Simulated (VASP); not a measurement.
Here is a VASP 6.6.1 calculation.

File INCAR:

```
SYSTEM = Hf30SiO64
PREC = Accurate
ENCUT = 520
EDIFF = 1E-6
ISMEAR = -1
SIGMA = 0.01
LREAL = Auto
LASPH = .TRUE.
NELM = 120
ALGO = Normal
ISIF = 2
LWAVE = .FALSE.
LCHARG = .FALSE.
GGA = PE
NELECT = 692.0
NBANDS = 397
GGA_COMPAT = .FALSE.
```

KPOINTS

```
regular mesh
0
G
  1 1 1
  0 0 0
```

The input POSCAR:

```
Hf30SiO64
1.0
   10.3232443400      0.0000000000     -0.0100672100
    0.0000000000     10.4249879500      0.0000000000
   -1.7858212400      0.0000000000     10.5551946600
Hf Si O
30 1 64
Direct
    0.1480264435      0.2406809613      0.3568209841
    0.3661311020      0.2767009804      0.1551318350
    0.1386477675      0.0253105469      0.1047768034
    0.1443557692      0.2290442687      0.8530831236
    0.3634388092      0.4775909475      0.8946006456
    0.3755282893      0.2875760164      0.6355193580
    0.1390663600      0.0256694028      0.6024927356
    0.1395092947      0.7215902951      0.3546199411
    0.3602074171      0.9812564098      0.3935241359
    0.3560132847      0.7697590145      0.1438869251
    0.1412180675      0.5198304126      0.1077108368
    0.1382895838      0.7251192246      0.8532806823
    0.3652910322      0.9780579516      0.8936046984
    0.3575651991      0.7744480787      0.6418519634
    0.1417952417      0.5190579356      0.6001857706
    0.6342376038      0.2249681352      0.3519106443
    0.8582173597      0.4700117701      0.4011286790
    0.8634891647      0.2698024862      0.1478370089
    0.6385500478      0.0194295934      0.1016165151
    0.6431736162      0.2318451381      0.8530078786
    0.8633289820      0.4755182971      0.8963810176
    0.8606645499      0.2730353681      0.6475542567
    0.6399252687      0.0196535992      0.6051266566
    0.6282534054      0.7294767527      0.3530807589
    0.8674738582      0.9779189081      0.3996016282
    0.8636461187      0.7710869315      0.1497240918
    0.6372092389      0.5205379416      0.1085934404
    0.6416849385      0.7239104197      0.8562355959
    0.8646783908      0.9767179851      0.8950202613
    0.8581403670      0.7609558679      0.6508402377
    0.5702985785      0.5592205497      0.5577769848
    0.2186529595      0.3681726454      0.4999318342
    0.2771989471      0.1222679508      0.2612626916
    0.2766282360      0.1277974434      0.0111316004
    0.2095921114      0.3673332211      0.2249231212
    0.0312471696      0.1593876335      0.1770407638
    0.4678676306      0.4147401549      0.0744455321
    0.4703470473      0.3225088084      0.3233968856
    0.0370130898      0.0899975635      0.4264083694
    0.2277656117      0.3735950895      0.9851810332
    0.2787262287      0.1209134040      0.7593298648
    0.2847266368      0.1325202177      0.5104273244
    0.2341721131      0.3797443847      0.7392576916
    0.0345374396      0.1635705475      0.6766277811
    0.4990939696      0.4255965291      0.5876120694
    0.4697877580      0.3335147722      0.8247155934
    0.0337767126      0.0879906838      0.9249260749
    0.2256806323      0.8783371328      0.4854766146
    0.2608134966      0.6354442923      0.2440789800
    0.2794633731      0.6266423303      0.0062079437
    0.2219103497      0.8838894332      0.2373261304
    0.0202684910      0.6511201846      0.1816906703
    0.4675786684      0.9127520635      0.0698277174
    0.4658123056      0.8462176822      0.3151671899
    0.0229924223      0.5893854211      0.4297695215
    0.2242403841      0.8694886535      0.9864872036
    0.2762469993      0.6214362393      0.7611874348
    0.2598929668      0.6423990695      0.5174626134
    0.2255014909      0.8785608384      0.7360994429
    0.0292250917      0.6580398311      0.6786466698
    0.4686800357      0.9104862384      0.5720836508
    0.4676994109      0.8326181141      0.8215739440
    0.0355259295      0.5891490543      0.9307295889
    0.7374716688      0.3490262351      0.4829263064
    0.7789435284      0.1193100489      0.2620357857
    0.7778302679      0.1277442345      0.0114751406
    0.7257742580      0.3781312227      0.2375720295
    0.5355240882      0.1597518212      0.1667792922
    0.9657972641      0.4102292621      0.0738121103
    0.9680162094      0.3379611502      0.3259280462
    0.5390825293      0.0776939241      0.4240603761
    0.7229378283      0.3707273909      0.9928586634
    0.7776661373      0.1159724236      0.7632519910
    0.7808938729      0.1140179819      0.5184865671
    0.7400596507      0.3676613343      0.7540033790
    0.5392658586      0.1664680988      0.6691219705
    0.9665027871      0.4143267954      0.5779387612
    0.9800021457      0.3426490742      0.8245595142
    0.5377923379      0.0806853080      0.9179580210
    0.7325160180      0.8569853375      0.4879315998
    0.7695254112      0.6205991349      0.2769160501
    0.7725116096      0.6266505004      0.0229846404
    0.7253439873      0.8789347415      0.2372117331
    0.5317248804      0.6664929767      0.1707173139
    0.9689970621      0.9094619542      0.0737202279
    0.9701958941      0.8376565089      0.3244689622
    0.5033853833      0.6115741926      0.4196088605
    0.7273747437      0.8684566539      0.9859733541
    0.7913758696      0.6341004689      0.7852514701
    0.7299260320      0.6045685319      0.5342429845
    0.7244586738      0.8763247130      0.7371230640
    0.5361902649      0.6620549967      0.6678346536
    0.9709523268      0.9094281760      0.5767895528
    0.9698064436      0.8391820919      0.8218816116
    0.5361538613      0.5830879792      0.9226974994
```

Potentials or basis: VASP PAW PBE potentials, release 64 (Hf_pv, Si, O).

Command:

```console
$ cat potpaw_PBE.64/Hf_pv/POTCAR potpaw_PBE.64/Si/POTCAR potpaw_PBE.64/O/POTCAR > POTCAR
$ mpirun -np 1 vasp_gam > vasp.out
```

Problem. Estimate the largest force.

Solution. 0.217 eV/Å.

Forces in eV/Å, atoms in the order of the input:
```
Hf  -0.041  0.020 -0.058
Hf   0.046  0.018  0.096
Hf  -0.053  0.013 -0.037
Hf  -0.066  0.002 -0.061
Hf   0.035 -0.018  0.065
Hf   0.051  0.030  0.046
Hf  -0.055  0.013 -0.058
Hf  -0.049 -0.043 -0.041
Hf   0.053 -0.012  0.045
Hf   0.032 -0.009  0.073
Hf  -0.054  0.009 -0.016
Hf  -0.056 -0.023 -0.049
Hf   0.067 -0.022  0.060
Hf   0.019  0.010  0.040
Hf  -0.048  0.011 -0.082
Hf  -0.052  0.010 -0.054
Hf   0.069 -0.082  0.048
Hf   0.058  0.023  0.060
Hf  -0.066  0.019 -0.059
Hf  -0.022  0.011 -0.075
Hf   0.053 -0.025  0.025
Hf   0.047  0.049  0.041
Hf  -0.046  0.040 -0.058
Hf  -0.091 -0.002 -0.100
Hf   0.060 -0.013  0.074
Hf   0.068  0.002  0.053
Hf  -0.046  0.006 -0.076
Hf  -0.013 -0.020 -0.052
Hf   0.059 -0.009  0.045
Hf   0.049  0.043  0.135
Si   0.015 -0.021  0.035
O   -0.016 -0.046  0.050
O   -0.035  0.001  0.011
O   -0.059 -0.010 -0.009
O    0.022 -0.038 -0.044
O    0.016  0.010 -0.001
O   -0.008  0.012 -0.027
O    0.067 -0.117 -0.113
O    0.007 -0.029  0.061
O    0.050  0.000 -0.034
O   -0.073 -0.033  0.042
O   -0.036 -0.010 -0.016
O    0.045  0.022  0.003
O    0.033  0.000  0.036
O   -0.136 -0.158  0.061
O    0.002  0.010 -0.038
O    0.014 -0.016  0.041
O    0.062  0.014  0.006
O   -0.070  0.085 -0.089
O   -0.037  0.007 -0.003
O    0.054  0.019 -0.024
O    0.020  0.047  0.023
O   -0.016  0.016 -0.045
O   -0.033 -0.022 -0.019
O    0.036 -0.032  0.029
O    0.048 -0.018 -0.005
O   -0.051 -0.001  0.017
O   -0.087  0.059  0.058
O    0.058 -0.003 -0.017
O    0.006  0.027  0.035
O   -0.021  0.012 -0.021
O   -0.022  0.007 -0.030
O    0.033 -0.009  0.025
O    0.094 -0.046 -0.056
O   -0.038  0.001  0.011
O   -0.045  0.001  0.013
O    0.048  0.012 -0.014
O    0.027 -0.003  0.042
O   -0.026 -0.001 -0.040
O   -0.018 -0.005 -0.032
O    0.002  0.009  0.041
O    0.046 -0.006 -0.010
O   -0.046 -0.010  0.017
O   -0.043 -0.040  0.002
O    0.065 -0.093  0.085
O    0.015  0.000  0.030
O   -0.019 -0.003 -0.049
O   -0.016 -0.031 -0.017
O    0.000 -0.001  0.045
O    0.035 -0.022 -0.020
O   -0.060 -0.003  0.021
O   -0.060  0.016  0.036
O    0.049  0.002 -0.030
O    0.015 -0.007  0.053
O   -0.025  0.018 -0.034
O   -0.038 -0.004 -0.041
O    0.103  0.139 -0.126
O    0.040  0.002 -0.010
O   -0.032  0.038  0.042
O    0.084  0.065 -0.030
O    0.050 -0.003 -0.018
O   -0.074  0.120  0.108
O   -0.011  0.034 -0.056
O   -0.027 -0.019 -0.020
O    0.007  0.004  0.030
```

Caveat: the k points lie up to 0.62 Å⁻¹ apart; the cell carries a net charge on a neutralising background, which shifts energy and pressure.

Run time: the PBE single point behind this (95 atoms in its input) needed 18 min on one MPI rank of Intel Xeon 6975P-C. The host was shared with other jobs, which can slow a run.
